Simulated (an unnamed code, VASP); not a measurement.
One calculation of BaO, two programs

```xyz
2
Lattice="0.0000 2.7500 2.7500 2.7500 0.0000 2.7500 2.7500 2.7500 0.0000" Properties=species:S:1:pos:R:3 pbc="T T T"
Ba    0.0000    0.0000    0.0000
O     2.7500    2.7500    2.7500
```

Alike in both runs: functional PBE0; k mesh 6 × 6 × 6; no spin polarisation.

|  | VASP | unnamed code |
| --- | --- | --- |
| version | VASP 6.6.1 | unnamed code |
| potentials or method | VASP PAW PBE potentials, release 64 (Ba_sv, O) | unnamed-code PAW |
| plane-wave cutoff (eV) | 520 | 420 |
| occupations | gaussian, width 0.01 eV | fixed |
| valence electrons in the cell | 16 | 16 |
| task | single point | band structure |

VASP gave:

```
gap on the k mesh at the Fermi level (eV) : 3.91
least direct gap on the mesh (eV)         : 3.91
pressure (GPa)                            : 3.0
```

Question: What did the unnamed code give for the same quantities?

Answer: gap on the k mesh at the Fermi level (eV): 3.97; least direct gap on the mesh (eV): 3.97; pressure (GPa): 1.3.

Spin-orbit coupling is off throughout.

Time and hardware:

|  | VASP | unnamed code |
| --- | --- | --- |
| wall time | not given | 28 s |
| run on | 1 core | 2 threads |
| processor | AMD EPYC 7571 | AMD EPYC 7R13 (Zen 3) |
| GPUs | none | 1 NVIDIA H100 GPU |
| launch command | `mpirun -np 1 vasp_std > vasp.out` | not recorded |

Each time is that of a single run on a host shared with other jobs, which can slow it. A run may also have computed things that aren't shown. The unnamed code was a development build. These times show the scale of the cost.
